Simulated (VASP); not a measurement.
A run of VASP 6.6.1 is set up as follows.

INCAR

```
SYSTEM = Si10Ni
ALGO = Normal
DIPOL = 0.5 0.5 0.493
EDIFF = 1E-6
ENCUT = 520
GGA = PS
IDIPOL = 3
ISIF = 2
ISMEAR = 0
ISPIN = 2
KPAR = 4
LASPH = .True.
LCHARG = .False.
LDIPOL = .True.
LMAXMIX = 4
LORBIT = 11
LREAL = .False.
LWAVE = .False.
MAGMOM = 0 0 0 0 0 0 0 0 0 0 2
NBANDS = 40
NELM = 150
PREC = Accurate
SIGMA = 0.05
```

KPOINTS

```
k-points
0
Gamma
  9 9 1
  0 0 0
```

Contents of POSCAR:

```
Si10Ni
1.0
    3.8248883530      0.0000000000      0.0000000000
   -1.9124441765      3.3124504803      0.0000000000
    0.0000000000      0.0000000000     32.4454326342
Si Ni
10 1
Direct
    0.3333333333      0.6666666667      0.2619783221
    0.6666666667      0.3333333333      0.2865374289
    0.6666666667      0.3333333333      0.3594388948
    0.3333333333      0.6666666667      0.3839980016
    0.3333333333      0.6666666667      0.4568994675
    0.6666766206      0.3333233794      0.4815410915
    0.6655053004      0.3344946996      0.5545615188
    0.3320793809      0.6679206191      0.5791002243
    0.3529267303      0.6470732697      0.6505002060
    0.6729998507      0.3270001493      0.6916447028
    0.3333406174     -0.3333406174      0.7150060186
```

Potentials or basis: VASP PAW PBE potentials, release 64 (Si, Ni).

Launch:

```console
$ cat potpaw_PBE.64/Si/POTCAR potpaw_PBE.64/Ni/POTCAR > POTCAR
$ mpirun -np 4 vasp_std > vasp.out
```

(1) Predict the site moments.

(2) Predict the net moment.

(3) Estimate the largest force.

## Answers

(1) Si +0.22, +0.02, +0.05, +0.01, +0.00 (each value once); Ni +0.09 μB.

(2) 1.12 μB per cell.

(3) 0.540 eV/Å.

Caveat: the PAW data sets were made with another functional, which shifts forces and pressure a little.

Run time: the PBEsol single point behind this (11 atoms in its input) took 7.9 min of wall time on 4 MPI ranks of virtual AMD Turin. The host was shared, so the time is rough.
